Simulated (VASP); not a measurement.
# ZrS2 (P-3m1) in VASP: relaxation of cell and atoms with r2SCAN

Aim: the relaxation of cell and atoms of ZrS2 with r2SCAN.

All numbers are computed with VASP 6.6.1; they aren't measurements. Logs are shortened: lines on timing, memory, paths and dates and some standing lists are left out, and cuts for length are marked.

## 1. The cell of the first run

The structure is trigonal, space group P-3m1 (No. 164). Conventional cell: a = 3.691 Å, b = 3.691 Å, c = 6.041 Å, α = 90.00°, β = 90.00°, γ = 120.00°. Within 3.4 Å of Zr (site symmetry -3m) lie 6 S at 2.57 Å. Within 3.4 Å of S (site symmetry 3m) lie 3 Zr at 2.57 Å.

## 2. Relaxation of cell and atoms, r2SCAN

POSCAR

```
ZrS2
1.0
    3.6913830000      0.0000000000      0.0000000000
   -1.8456910000      3.1968310000      0.0000000000
    0.0000000000      0.0000000000      6.0410770000
Zr S
1 2
Direct
    0.0000000000      0.0000000000      0.0000000000
    0.6666666667      0.3333333333      0.7620900000
    0.3333333333      0.6666666667      0.2379100000
```

INCAR.step1

```
  PREC = Accurate
  ENCUT = 550
  ISMEAR = -1
  SIGMA = 0.01
  LREAL = F
  LASPH = T
  NELM = 120
  GGA = PE
  ALGO = Normal
  EDIFF = 1E-5
  LWAVE = T
  LCHARG = F
  GGA_COMPAT = F
  IBRION = 2
  ISIF = 3
  EDIFFG = -0.005
  NELMIN = 4
  NSW = 100
```

INCAR.step2

```
  PREC = Accurate
  ENCUT = 550
  EDIFF = 1E-7
  ISMEAR = -1
  SIGMA = 0.01
  LREAL = F
  LASPH = T
  NELM = 120
  ALGO = Normal
  ISIF = 3
  LWAVE = F
  LCHARG = F
  METAGGA = R2SCAN
  LMIXTAU = T
  IBRION = 2
  NSW = 80
  EDIFFG = -0.005
  ISTART = 1
  GGA_COMPAT = F
  NELMIN = 4
```

KPOINTS

```
Automatic mesh
0
Gamma
  12 12 4
```

Potentials or basis: VASP PAW PBE potentials, release 64 (Zr_sv, S).

On the command line:

```
> cat potpaw_PBE.64/Zr_sv/POTCAR potpaw_PBE.64/S/POTCAR > POTCAR
> cp INCAR.step1 INCAR
> mpirun -np 1 vasp_std > vasp.out
> cp INCAR.step2 INCAR
> mpirun -np 1 vasp_std > vasp.out
```

OUTCAR:

```text
PREC = Accurate
   ENCUT = 550
   EDIFF = 1E-7
   ISMEAR = -1
   LREAL = F
   LASPH = T
   NELM = 120
   ISIF = 3
   METAGGA = R2SCAN
   IBRION = 2
   NSW = 80
   EDIFFG = -0.005
   ISTART = 1
   NELMIN = 4

 ion  position               nearest neighbor table
   1  0.000  0.000  0.000-   3 2.57   2 2.57   3 2.57   2 2.57   2 2.57   3 2.57
   2  0.667  0.333  0.762-   1 2.57   1 2.57   1 2.57
   3  0.333  0.667  0.238-   1 2.57   1 2.57   1 2.57

  LATTYP: Found a hexagonal cell.
 ALAT       =     3.6913830000
 C/A-ratio  =     1.6365348705

  Lattice vectors:

 A1 = (   3.6913830000,   0.0000000000,   0.0000000000)
 A2 = (  -1.8456910000,   3.1968310000,   0.0000000000)
 A3 = (   0.0000000000,   0.0000000000,   6.0410770000)

Analysis of symmetry for initial positions (statically):
=====================================================================
 Subroutine PRICEL returns:
 Original cell was already a primitive cell.

 Routine SETGRP: Setting up the symmetry group for a
 hexagonal supercell.

 Subroutine GETGRP returns: Found 12 space group operations
 (whereof 12 operations were pure point group operations)
 out of a pool of 24 trial point group operations.

The static configuration has the point symmetry D_3d.

Analysis of symmetry for dynamics (positions and initial velocities):
=====================================================================
 Subroutine PRICEL returns:
 Original cell was already a primitive cell.

 Routine SETGRP: Setting up the symmetry group for a
 hexagonal supercell.

 Subroutine GETGRP returns: Found 12 space group operations
 (whereof 12 operations were pure point group operations)
 out of a pool of 24 trial point group operations.

The dynamic configuration has the point symmetry D_3d.

 Subroutine INISYM returns: Found 12 space group operations
 (whereof 12 operations are pure point group operations),
 and found     1 'primitive' translations

----------------------------------------------------------------------------------------

                                     Primitive cell

  volume of cell :      71.2891

  direct lattice vectors                    reciprocal lattice vectors
     3.691383000  0.000000000  0.000000000     0.270901177  0.156404847  0.000000000
    -1.845691000  3.196831000  0.000000000     0.000000000  0.312809779  0.000000000
     0.000000000  0.000000000  6.041077000     0.000000000  0.000000000  0.165533397

  length of vectors
     3.691383000  3.691382358  6.041077000     0.312809725  0.312809779  0.165533397

  position of ions in fractional coordinates (direct lattice)
     0.000000000  0.000000000  0.000000000
     0.666666667  0.333333333  0.762090000
     0.333333333  0.666666667  0.237910000

  ion indices of the primitive-cell ions
   primitive index   ion index
                 1           1
                 2           2
                 3           3

----------------------------------------------------------------------------------------

 KPOINTS: Automatic mesh

Automatic generation of k-mesh.
 Grid dimensions read from file:
 generate k-points for:   12   12    4

 Generating k-lattice:

  Cartesian coordinates                     Fractional coordinates (reciprocal lattice)
     0.022575098  0.013033737  0.000000000     0.083333333  0.000000000  0.000000000
     0.000000000  0.026067482  0.000000000     0.000000000  0.083333333  0.000000000
     0.000000000  0.000000000  0.041383349     0.000000000  0.000000000  0.250000000

  Length of vectors
     0.026067477  0.026067482  0.041383349

  Shift w.r.t. Gamma in fractional coordinates (k-lattice)
     0.000000000  0.000000000  0.000000000

 Subroutine IBZKPT returns following result:
 ===========================================

 Found     69 irreducible k-points:

 Following reciprocal coordinates:
            Coordinates               Weight
  0.000000  0.000000  0.000000      1.000000
  0.083333  0.000000  0.000000      6.000000
  0.166667 -0.000000  0.000000      6.000000
  0.250000  0.000000  0.000000      6.000000
  0.333333 -0.000000  0.000000      6.000000
  0.416667 -0.000000  0.000000      6.000000
[... 16 lines left out ...]
  0.166667 -0.000000  0.250000      6.000000
  0.000000  0.166667  0.250000      6.000000
 [... further k-points ...]
   k-points           NKPTS =     69   k-points in BZ     NKDIM =     69   number of bands    NBANDS=     16
   number of dos      NEDOS =    301   number of ions     NIONS =      3
   total plane-waves  NPLWV =  37632
   dimension x,y,z NGX =    28 NGY =   28 NGZ =   48
   dimension x,y,z NGXF=    56 NGYF=   56 NGZF=   96
   ions per type =               1   2
   NGX,Y,Z   is equivalent  to a cutoff of  12.61, 12.61, 13.21 a.u.
   NGXF,Y,Z  is equivalent  to a cutoff of  25.22, 25.22, 26.42 a.u.
 SYSTEM =  unknown system
   PREC   = accura    normal or accurate (medium, high low for compatibility)
   ISTART =      1    job   : 0-new  1-cont  2-samecut
   ICHARG =      0    charge: 1-file 2-atom 10-const
   ISPIN  =      1    spin polarized calculation?
   LNONCOLLINEAR =      F non collinear calculations
   LSORBIT =      F    spin-orbit coupling
   LASPH  =      T    aspherical Exc in radial PAW
   ENCUT  =  550.0 eV  40.42 Ry    6.36 a.u.   7.06  7.06 11.55*2*pi/ulx,y,z
   NELM   =    120;   NELMIN=  4; NELMDL=  0     # of ELM steps
   EDIFF  = 0.1E-06   stopping-criterion for ELM
   LREAL  =      F    real-space projection
   EDIFFG = -.5E-02   stopping-criterion for IOM
   NSW    =     80    number of steps for IOM
   IBRION =      2    ionic relax: 0-MD 1-quasi-New 2-CG
   NFREE  =      1    steps in history (QN), initial steepest desc. (CG)
   ISIF   =      3    stress and relaxation
   ISYM   =      2    0-nonsym 1-usesym 2-fastsym
   POTIM  = 0.5000    time-step for ionic-motion
   TEBEG  =    0.0;   TEEND  =   0.0 temperature during run
   PSTRESS=    0.0 pullay stress
   NELECT =      24.0000    total number of electrons
   NUPDOWN=      -1.0000    fix difference up-down
   EMIN   =  10.00;   EMAX   =-10.00  energy-range for DOS
   EFERMI =   0.00;   METHOD = LEGACY
   ISMEAR =    -1;   SIGMA  =   0.01  broadening in eV -4-tet -1-fermi 0-gaus
   EFERMI_NEDOS =   21; number of points for ismear=-14 and -15
   IALGO  =     38    algorithm
   IMIX   =      4    mixing-type and parameters
     AMIX     =   0.40;   BMIX     =  1.00
     AMIX_MAG =   1.60;   BMIX_MAG =  1.00
  volume/ion in A,a.u.               =      23.76       160.36
  Fermi-wavevector in a.u.,A,eV,Ry     =   1.138861  2.152136 17.646827  1.297005
  Thomas-Fermi vector in A             =   2.275565
   LORBIT       =      0    0 simple, 1 ext, 2 COOP (PROOUT), +10 PAW based schemes
   METAGGA = R2SCAN    functional components
   LHFCALC =     F    Hartree Fock is set to
   AEXX    =    0.0000 exact exchange contribution
   IVDW    =     0    specifies the selected vdW correction
   LEPSILON=     F    determine dielectric tensor
   LRPA    =     F    only Hartree local field effects (RPA)
 conjugate gradient relaxation of ions
 non-spin polarized calculation
  energy-cutoff  :      550.00
  volume of cell :       71.29
 maximum number of plane-waves:      2109
   NGX = 15   NGY = 15   NGZ = 23

--------------------------------------- Ionic step        1  -------------------------------------------

 number of electron      23.9999999 magnetization

 Free energy of the ion-electron system (eV)
  ---------------------------------------------------
  ext. energy  EPLUGINS =         0.00000000
  ---------------------------------------------------
  free energy    TOTEN  =       -44.16165703 eV

  energy without entropy =      -44.16165703  energy(sigma->0) =      -44.16165703

------------------------ aborting loop because EDIFF is reached ----------------------------------------

  FORCE on cell =-STRESS in cart. coord.  units (eV):
  Direction    XX          YY          ZZ          XY          YZ          ZX
  --------------------------------------------------------------------------------------
  -------------------------------------------------------------------------------------
  Total       -0.0422076     -0.0422076      0.0282983     -0.0000000     -0.0000000      0.0000000
  in kB       -0.9485883     -0.9485880      0.6359860     -0.0000001     -0.0000000      0.0000000
  external PRESSURE =      -0.4203967 kB  Pullay stress =       0.0000000 kB
[... 92 lines left out ...]
  FREE ENERGIE OF THE ION-ELECTRON SYSTEM (eV)
  ---------------------------------------------------
  free  energy   TOTEN  =       -44.1617017720 eV

  energy  without entropy=      -44.1617017720  energy(sigma->0) =      -44.16170177

[... ionic steps 4 to 10 ...]

--------------------------------------- Ionic step       11  -------------------------------------------

 number of electron      24.0000001 magnetization

------------------------ aborting loop because EDIFF is reached ----------------------------------------

  FORCE on cell =-STRESS in cart. coord.  units (eV):
  Direction    XX          YY          ZZ          XY          YZ          ZX
  --------------------------------------------------------------------------------------
  -------------------------------------------------------------------------------------
  Total       -0.0003299     -0.0003299      0.0173231     -0.0000000      0.0000000      0.0000000
  in kB       -0.0073612     -0.0073612      0.3865774     -0.0000000      0.0000000      0.0000000
  external PRESSURE =       0.1239517 kB  Pullay stress =       0.0000000 kB
[... 59 lines left out ...]
  energy  without entropy=      -44.1619917306  energy(sigma->0) =      -44.16199173

--------------------------------------- Ionic step       13  -------------------------------------------

 number of electron      24.0000001 magnetization

 Free energy of the ion-electron system (eV)
  ---------------------------------------------------
  ext. energy  EPLUGINS =         0.00000000
  ---------------------------------------------------
  free energy    TOTEN  =       -44.16199598 eV

  energy without entropy =      -44.16199598  energy(sigma->0) =      -44.16199598

 E-fermi :   4.0049     XC(G=0):  -9.7985

 val. band max:        3.7873101524   @ k =   0.0833   0.0833   0.0000
 cond. band min:       5.1598119284   @ k =   0.5000   0.0000   0.5000
 fundamental gap:      1.3725017761
 Fermi energy:         4.0048523954

 k-point     1 :       0.0000    0.0000    0.0000
  band No.  band energies     occupation
      1     -46.8277      2.00000
      2     -24.1787      2.00000
      3     -24.0266      2.00000
      4     -24.0266      2.00000
      5      -9.2876      2.00000
      6      -7.8599      2.00000
[... 8 lines left out ...]
     15       6.6217      0.00000
     16       9.1865      0.00000
[... 420 lines left out ...]
  band No.  band energies     occupation
      1     -46.8231      2.00000
      2     -24.1644      2.00000
      3     -24.0921      2.00000
      4     -24.0406      2.00000
      5      -8.9437      2.00000
      6      -8.0247      2.00000
[... 8 lines left out ...]
     15       7.1973      0.00000
     16       8.6778      0.00000

 [... further k-points ...]

------------------------ aborting loop because EDIFF is reached ----------------------------------------

  FORCE on cell =-STRESS in cart. coord.  units (eV):
  Direction    XX          YY          ZZ          XY          YZ          ZX
  --------------------------------------------------------------------------------------
  -------------------------------------------------------------------------------------
  Total        0.0020538      0.0020538      0.0015007      0.0000000     -0.0000000      0.0000000
  in kB        0.0458231      0.0458231      0.0334820      0.0000000     -0.0000000      0.0000000
  external PRESSURE =       0.0417094 kB  Pullay stress =       0.0000000 kB
[... 18 lines left out ...]
  FREE ENERGIE OF THE ION-ELECTRON SYSTEM (eV)
  ---------------------------------------------------
  free  energy   TOTEN  =       -44.1619959809 eV

  energy  without entropy=      -44.1619959809  energy(sigma->0) =      -44.16199598

 reached required accuracy - stopping structural energy minimisation
```

Wall time 2.1 h (1 thread of Intel Xeon 8259CL, shared host); peak memory 0.27 GiB.

What came out:

* Free energy: -44.1620 eV
* Relaxed volume: 23.94 Å³/atom
* Relaxed cell: a = 3.690 Å, b = 3.690 Å, c = 6.091 Å, α = 90.00°, β = 90.00°, γ = 120.00°
* Space group after relaxing (to 0.1 Å): P-3m1 (No. 164)
* Energy gained by relaxing: 0.1 meV/atom
* Ionic steps: 13
* Pressure after relaxing: 0.0 GPa
* Band gap on the k mesh: 1.37 eV (least direct gap 2.00 eV)

Step by step:
```
step  energy change (eV)  largest force (eV/Å)  pressure (GPa)  volume (Å³)
   1              0.0000                0.0166           -0.04        71.29
   2              0.0000                0.0010            0.10        71.22
   3              0.0000                0.0025            0.09        71.23
   4             -0.0001                0.0074            0.07        71.27
   5             -0.0001                0.0222            0.02        71.39
   6             -0.0002                0.0188            0.01        71.47
   7             -0.0003                0.0117           -0.01        71.62
   8             -0.0003                0.0026           -0.05        71.93
   9             -0.0003                0.0030           -0.04        71.81
  10             -0.0003                0.0172            0.11        71.77
  11             -0.0003                0.0040            0.01        71.80
  12             -0.0003                0.0038            0.01        71.80
  13             -0.0003                0.0005            0.00        71.81
```

Final structure:
```
Zr S
1.0
     3.68971    0.00000    0.00000
    -1.84486    3.19538    0.00000
     0.00000    0.00000    6.09083
Zr S
1 2
Direct
  0.00000 0.00000 0.00000
  0.66667 0.33333 0.76401
  0.33333 0.66667 0.23599
```

Caveat: the PAW data sets were made with another functional, which shifts forces and pressure a little. A k mesh can miss the band edges.
